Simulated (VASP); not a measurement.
# InSe (P6_3/mmc) in VASP: a series of runs, part 2 of 2

VASP 6.6.1.

**3. Relaxation of shape and atoms at fixed volume, PBE (30.78 Å³/atom)**

This run uses another cell than the first one, of 30.78 Å³/atom.

Contents of INCAR:

```
PREC = Accurate ; ENCUT = 600
EDIFF = 1E-6 ; ISMEAR = 0
SIGMA = 0.02 ; LREAL = F
LASPH = T ; NELM = 100
ALGO = Normal ; ISIF = 4
LWAVE = F ; LCHARG = F
GGA = PE ; IBRION = 2
NSW = 50 ; EDIFFG = -0.01
KPAR = 4
```

Contents of KPOINTS:

```
Automatic mesh
0
Gamma
  12 12 2
```

Contents of POSCAR:

```
InSe
1.0
    4.0280246316      0.0000000000      0.0000000000
   -2.0140123158      3.4883716581      0.0000000000
    0.0000000000      0.0000000000     17.5219381144
In Se
4 4
Direct
    0.3333333333      0.6666666667      0.1703925980
    0.6666666667      0.3333333333      0.6703925980
    0.3333333333      0.6666666667      0.3296074020
    0.6666666667      0.3333333333      0.8296074020
    0.3333333333      0.6666666667      0.5982063134
    0.6666666667      0.3333333333      0.0982063134
    0.3333333333      0.6666666667      0.9017936866
    0.6666666667      0.3333333333      0.4017936866
```

Potentials or basis: VASP PAW PBE potentials, release 64 (In_d, Se).

On the command line:

```bash
$ cat potpaw_PBE.64/In_d/POTCAR potpaw_PBE.64/Se/POTCAR > POTCAR
$ mpirun -np 4 vasp_std > vasp.out
```

OUTCAR:

```text
PREC = Accurate
   ENCUT = 600
   EDIFF = 1E-6
   ISMEAR = 0
   LREAL = F
   LASPH = T
   NELM = 100
   ISIF = 4
   GGA = PE
   IBRION = 2
   NSW = 50
   EDIFFG = -0.01

 ion  position               nearest neighbor table
   1  0.333  0.667  0.170-   6 2.65   6 2.65   6 2.65   3 2.79
   2  0.667  0.333  0.670-   5 2.65   5 2.65   5 2.65   4 2.79
   3  0.333  0.667  0.330-   8 2.65   8 2.65   8 2.65   1 2.79
   4  0.667  0.333  0.830-   7 2.65   7 2.65   7 2.65   2 2.79
   5  0.333  0.667  0.598-   2 2.65   2 2.65   2 2.65
   6  0.667  0.333  0.098-   1 2.65   1 2.65   1 2.65
   7  0.333  0.667  0.902-   4 2.65   4 2.65   4 2.65
   8  0.667  0.333  0.402-   3 2.65   3 2.65   3 2.65

  LATTYP: Found a hexagonal cell.
 ALAT       =     4.0280246316
 C/A-ratio  =     4.3500076879

  Lattice vectors:

 A1 = (   4.0280246316,   0.0000000000,   0.0000000000)
 A2 = (  -2.0140123158,   3.4883716581,   0.0000000000)
 A3 = (   0.0000000000,   0.0000000000,  17.5219381144)

Analysis of symmetry for initial positions (statically):
=====================================================================
 Subroutine PRICEL returns:
 Original cell was already a primitive cell.

 Routine SETGRP: Setting up the symmetry group for a
 hexagonal supercell.

 Subroutine GETGRP returns: Found 24 space group operations
 (whereof 12 operations were pure point group operations)
 out of a pool of 24 trial point group operations.

The static configuration has the point symmetry D_3d.
 The point group associated with its full space group is D_6h.

Analysis of symmetry for dynamics (positions and initial velocities):
=====================================================================
 Subroutine PRICEL returns:
 Original cell was already a primitive cell.

 Routine SETGRP: Setting up the symmetry group for a
 hexagonal supercell.

 Subroutine GETGRP returns: Found 24 space group operations
 (whereof 12 operations were pure point group operations)
 out of a pool of 24 trial point group operations.

The dynamic configuration has the point symmetry D_3d.
 The point group associated with its full space group is D_6h.

 Subroutine INISYM returns: Found 24 space group operations
 (whereof 12 operations are pure point group operations),
 and found     1 'primitive' translations

----------------------------------------------------------------------------------------

                                     Primitive cell

  volume of cell :     246.2051

  direct lattice vectors                    reciprocal lattice vectors
     4.028024632  0.000000000  0.000000000     0.248260647  0.143333351  0.000000000
    -2.014012316  3.488371658  0.000000000     0.000000000  0.286666702  0.000000000
     0.000000000  0.000000000 17.521938114     0.000000000  0.000000000  0.057071312

  length of vectors
     4.028024632  4.028024632 17.521938114     0.286666702  0.286666702  0.057071312

  position of ions in fractional coordinates (direct lattice)
     0.333333333  0.666666667  0.170392598
     0.666666667  0.333333333  0.670392598
     0.333333333  0.666666667  0.329607402
     0.666666667  0.333333333  0.829607402
[... 77 lines left out ...]
 SYSTEM =  unknown system
   PREC   = accura    normal or accurate (medium, high low for compatibility)
   ISTART =      0    job   : 0-new  1-cont  2-samecut
   ICHARG =      2    charge: 1-file 2-atom 10-const
   ISPIN  =      1    spin polarized calculation?
   LNONCOLLINEAR =      F non collinear calculations
   LSORBIT =      F    spin-orbit coupling
   LASPH  =      T    aspherical Exc in radial PAW
   ENCUT  =  600.0 eV  44.10 Ry    6.64 a.u.   8.04  8.04 35.00*2*pi/ulx,y,z
   NELM   =    100;   NELMIN=  2; NELMDL= -5     # of ELM steps
   EDIFF  = 0.1E-05   stopping-criterion for ELM
   LREAL  =      F    real-space projection
   EDIFFG = -.1E-01   stopping-criterion for IOM
   NSW    =     50    number of steps for IOM
   IBRION =      2    ionic relax: 0-MD 1-quasi-New 2-CG
   NFREE  =      1    steps in history (QN), initial steepest desc. (CG)
   ISIF   =      4    stress and relaxation
   ISYM   =      2    0-nonsym 1-usesym 2-fastsym
   POTIM  = 0.5000    time-step for ionic-motion
   TEBEG  =    0.0;   TEEND  =   0.0 temperature during run
   PSTRESS=    0.0 pullay stress
   NELECT =      76.0000    total number of electrons
   NUPDOWN=      -1.0000    fix difference up-down
   EMIN   =  10.00;   EMAX   =-10.00  energy-range for DOS
   EFERMI =   0.00;   METHOD = LEGACY
   ISMEAR =     0;   SIGMA  =   0.02  broadening in eV -4-tet -1-fermi 0-gaus
   EFERMI_NEDOS =   21; number of points for ismear=-14 and -15
   IALGO  =     38    algorithm
   IMIX   =      4    mixing-type and parameters
     AMIX     =   0.40;   BMIX     =  1.00
     AMIX_MAG =   1.60;   BMIX_MAG =  1.00
  volume/ion in A,a.u.               =      30.78       207.68
  Fermi-wavevector in a.u.,A,eV,Ry     =   1.106404  2.090800 16.655294  1.224130
  Thomas-Fermi vector in A             =   2.242904
   LORBIT       =      0    0 simple, 1 ext, 2 COOP (PROOUT), +10 PAW based schemes
   GGA     = PE    functional components
   LHFCALC =     F    Hartree Fock is set to
   AEXX    =    0.0000 exact exchange contribution
   IVDW    =     0    specifies the selected vdW correction
   LEPSILON=     F    determine dielectric tensor
   LRPA    =     F    only Hartree local field effects (RPA)
 conjugate gradient relaxation of ions
 non-spin polarized calculation
 Gauss-broadening in eV      SIGMA  =   0.02
  energy-cutoff  :      600.00
  volume of cell :      246.21
 maximum number of plane-waves:      8250
   NGX = 17   NGY = 17   NGZ = 69

--------------------------------------- Ionic step        1  -------------------------------------------

 number of electron      76.0000011 magnetization

 Free energy of the ion-electron system (eV)
  ---------------------------------------------------
  ext. energy  EPLUGINS =         0.00000000
  ---------------------------------------------------
  free energy    TOTEN  =       -28.37626364 eV

  energy without entropy =      -28.37626364  energy(sigma->0) =      -28.37626364

------------------------ aborting loop because EDIFF is reached ----------------------------------------

  FORCE on cell =-STRESS in cart. coord.  units (eV):
  Direction    XX          YY          ZZ          XY          YZ          ZX
  --------------------------------------------------------------------------------------
  -------------------------------------------------------------------------------------
  Total        3.1250747      3.1250747      2.7855577      0.0000000      0.0000000      0.0000000
  in kB       20.3363953     20.3363953     18.1269916      0.0000000      0.0000000      0.0000000
  external PRESSURE =      19.5999274 kB  Pullay stress =       0.0000000 kB
[... 107 lines left out ...]
  FREE ENERGIE OF THE ION-ELECTRON SYSTEM (eV)
  ---------------------------------------------------
  free  energy   TOTEN  =       -28.3871758576 eV

  energy  without entropy=      -28.3871758576  energy(sigma->0) =      -28.38717586

[... ionic steps 4 to 9 ...]

--------------------------------------- Ionic step       10  -------------------------------------------

 number of electron      76.0000005 magnetization

------------------------ aborting loop because EDIFF is reached ----------------------------------------
[... 79 lines left out ...]
--------------------------------------- Ionic step       12  -------------------------------------------

 number of electron      76.0000006 magnetization

 Free energy of the ion-electron system (eV)
  ---------------------------------------------------
  ext. energy  EPLUGINS =         0.00000000
  ---------------------------------------------------
  free energy    TOTEN  =       -28.40529641 eV

  energy without entropy =      -28.40529641  energy(sigma->0) =      -28.40529641

 E-fermi :   3.6563     XC(G=0):  -8.6533

 val. band max:        3.5450343423   @ k =   0.0000   0.0000   0.0000
 cond. band min:       3.9602568768   @ k =   0.0000   0.0000   0.0000
 fundamental gap:      0.4152225345
 Fermi energy:         3.6563389893

 k-point     1 :       0.0000    0.0000    0.0000
  band No.  band energies     occupation
      1     -11.1338      2.00000
      2     -11.1334      2.00000
      3     -10.9553      2.00000
      4     -10.9553      2.00000
      5     -10.9551      2.00000
      6     -10.9551      2.00000
[... 1141 lines left out ...]
     44       7.4784      0.00000
     45       7.6871      0.00000

 [... further k-points ...]

------------------------ aborting loop because EDIFF is reached ----------------------------------------

  FORCE on cell =-STRESS in cart. coord.  units (eV):
  Direction    XX          YY          ZZ          XY          YZ          ZX
  --------------------------------------------------------------------------------------
  -------------------------------------------------------------------------------------
  Total        1.3382612      1.3382612      1.3898728      0.0000000      0.0000000      0.0000000
  in kB        8.7087228      8.7087228      9.0445847      0.0000000      0.0000000      0.0000000
  external PRESSURE =       8.8206767 kB  Pullay stress =       0.0000000 kB
[... 23 lines left out ...]
  FREE ENERGIE OF THE ION-ELECTRON SYSTEM (eV)
  ---------------------------------------------------
  free  energy   TOTEN  =       -28.4052964057 eV

  energy  without entropy=      -28.4052964057  energy(sigma->0) =      -28.40529641

 reached required accuracy - stopping structural energy minimisation
```

Run time: 28 min. Hardware: 4 MPI ranks of Oxide Virtual Turin-like, shared host; peak memory 0.66 GiB.

Results:

```
Free energy                  : -28.4053 eV
Energy gained by relaxing    : 3.6 meV/atom
Ionic steps                  : 12
Pressure after relaxing      : 0.9 GPa
Largest force after relaxing : 0.009 eV/Å
Band gap on the k mesh       : 0.42 eV
```

Forces on the atoms (eV/Å):
```
In   0.000  0.000 -0.004
In   0.000  0.000 -0.004
In   0.000  0.000  0.004
In   0.000  0.000  0.004
Se   0.000  0.000 -0.009
Se   0.000  0.000 -0.009
Se   0.000  0.000  0.009
Se   0.000  0.000  0.009
```

The path:
| step | energy change (eV) | largest force (eV/Å) | pressure (GPa) | volume (Å³) |
| --- | --- | --- | --- | --- |
| 1 | 0.0000 | 0.2502 | 1.96 | 246.21 |
| 2 | -0.0099 | 0.1348 | 1.66 | 246.21 |
| 3 | -0.0109 | 0.1600 | 1.53 | 246.21 |
| 4 | -0.0167 | 0.1156 | 1.37 | 246.21 |
| 5 | -0.0198 | 0.0571 | 1.14 | 246.21 |
| 6 | -0.0241 | 0.0296 | 1.09 | 246.21 |
| 7 | -0.0278 | 0.0156 | 1.01 | 246.21 |
| 8 | -0.0271 | 0.0746 | 0.85 | 246.21 |
| 9 | -0.0288 | 0.0367 | 0.93 | 246.21 |
| 10 | -0.0288 | 0.0448 | 0.83 | 246.21 |
| 11 | -0.0290 | 0.0101 | 0.89 | 246.21 |
| 12 | -0.0290 | 0.0091 | 0.88 | 246.21 |

Final structure:
```
In Se
1.0
     4.05966    0.00000    0.00000
    -2.02983    3.51577    0.00000
     0.00000    0.00000   17.24988
In Se
4 4
Cartesian
  0.0000 2.3438 2.9084
  2.0298 1.1719 11.5334
  0.0000 2.3438 5.7165
  2.0298 1.1719 14.3414
  0.0000 2.3438 10.2534
  2.0298 1.1719 1.6285
  0.0000 2.3438 15.6214
  2.0298 1.1719 6.9965
```

Caveat: spin-orbit coupling is left out, which moves the levels of the heavy elements; this functional lacks dispersion, which binds layers or chains, so the pressure and a relaxed spacing across them are unreliable. A k mesh can miss the band edges.
